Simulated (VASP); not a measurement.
Write the native input for VASP 6.6.1 that does the following.

- Task: single point
- Functional: PBE
- Dispersion: D3(BJ)
- Potentials or basis: VASP PAW PBE potentials, release 64 (P)
- Cutoff: 520 eV
- k mesh: 9 × 9 × 1
- Occupations: gaussian, width 0.05 eV
- Spin: no spin polarisation
- Dipole correction: yes
- Further INCAR settings: ALGO = Normal; EDIFF = 1e-06; NBANDS = 18

The structure of P lies in POSCAR:

```
P
1.0
    3.2540552129      0.0000000000      0.0000000000
   -1.6270276064      2.8180944797      0.0000000000
    0.0000000000      0.0000000000     19.9904919088
P
4
Direct
    0.3333333333      0.6666666667      0.2873989285
    0.6666666667      0.3333333333      0.2251070169
    0.5000000000      1.3333333333      0.5152695569
    0.8333333333      1.0000000000      0.4529776454
```

This cell differs from its parent crystal: layers slid over each other.

These files were run (other wordings do the same):

INCAR

```
SYSTEM = P
ALGO = Normal
DIPOL = 0.5 0.5 0.370
EDIFF = 1E-6
ENCUT = 520
GGA = PE
IDIPOL = 3
ISIF = 2
ISMEAR = 0
IVDW = 12
LASPH = .TRUE.
LCHARG = .FALSE.
LDIPOL = .TRUE.
LREAL = .FALSE.
LWAVE = .FALSE.
NBANDS = 18
NELM = 100
PREC = Accurate
SIGMA = 0.05
```

KPOINTS

```
k-points
0
G
  9 9 1
  0 0 0
```

Potentials or basis: VASP PAW PBE potentials, release 64 (P).

The run is started by

```console
$ cat potpaw_PBE.64/P/POTCAR > POTCAR
$ mpirun -np 1 vasp_std > vasp.out
```

Results of the run:

```yaml
Largest_force: 0.144 eV/Å
Band_gap_on_the_k_mesh: 1.16 eV (least direct gap 1.64 eV)
Dispersion_energy_per_atom: -0.267 eV
```

Caveat: the cell differs from its parent crystal (layers slid over each other).

It took 65 s on 1 thread of Intel(R) Xeon(R) 6975P-C (Granite Rapids), on a shared host, peak memory 0.32 GiB.
